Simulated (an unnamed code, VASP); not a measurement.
# One calculation of Ba, two programs

INCAR

```
SYSTEM = Ba
PREC = Accurate
ENCUT = 600
EDIFF = 1E-6
ISMEAR = -1
SIGMA = 0.1
LREAL = .False.
LASPH = .True.
NELM = 60
ALGO = Normal
ISIF = 3
LWAVE = .False.
LCHARG = .False.
GGA = PE
IBRION = 2
NSW = 60
EDIFFG = -0.005
```

The input KPOINTS:

```
Automatic mesh
0
Gamma
  12 12 12
  0 0 0
```

POSCAR

```
Ba
1.0
   -2.5124974217      2.5124974217      2.5124974217
    2.5124974217     -2.5124974217      2.5124974217
    2.5124974217      2.5124974217     -2.5124974217
Ba
1
Direct
    0.0000000000      0.0000000000      0.0000000000
```

Input for the unnamed code:

```yaml
crystal:
  lattice:
    - [-2.5124974217, 2.5124974217, 2.5124974217]
    - [2.5124974217, -2.5124974217, 2.5124974217]
    - [2.5124974217, 2.5124974217, -2.5124974217]
  atoms:
    - { symbol: Ba, position: [0.0, 0.0, 0.0] }
kpoints:
  mp_grid: { grid: [12, 12, 12] }
scf:
  occupations: { method: fermi_dirac, width: 0.1 }
hamiltonian:
  xc: pbe
  pseudopotentials: { kind: paw }
output:
  forces: true
  stress: true
relax:
  f_tol: 0.005
  max_steps: 40
  cell: {}
```

Alike in both runs: task relaxation of cell and atoms; functional PBE; k mesh 12 × 12 × 12; occupations fermi-dirac, width 0.1 eV; no spin polarisation.

|  | VASP | unnamed code |
| --- | --- | --- |
| version | VASP 6.6.1 | unnamed code |
| potentials or method | VASP PAW PBE potentials, release 64 (Ba_sv) | PAW with the unnamed code's default frozen-core files, scalar-relativistic |
| plane-wave cutoff (eV) | 600 | 420 |
| valence electrons in the cell | 10 | 10 |

```csv
,VASP,unnamed code,unnamed code less VASP
relaxed volume (Å³/atom),63.59,63.44,-0.152
relaxed length of the cell vector where the two differ most in proportion (Å),4.355,4.352,-0.0035
```

Spin-orbit coupling is off throughout.

Time and hardware:

|  | unnamed code | VASP |
| --- | --- | --- |
| wall time | 4.7 s | not given |
| run on | 1 thread | 1 core |
| processor | Intel Xeon Platinum 8488C (Sapphire Rapids) | virtual AMD Turin |
| launch command | `dft run input.yaml --threads 1 --pin off --max-ram 3584MiB --backend cpu --events-out ev --progress --plain --runs-dir out` | `mpirun -np 1 vasp_std > vasp.out` |

Each time is that of a single run on a shared host, so it is rough. The unnamed code's time covers its whole relaxation, of 2 steps. The unnamed code was a development build. These times show the scale of the cost.
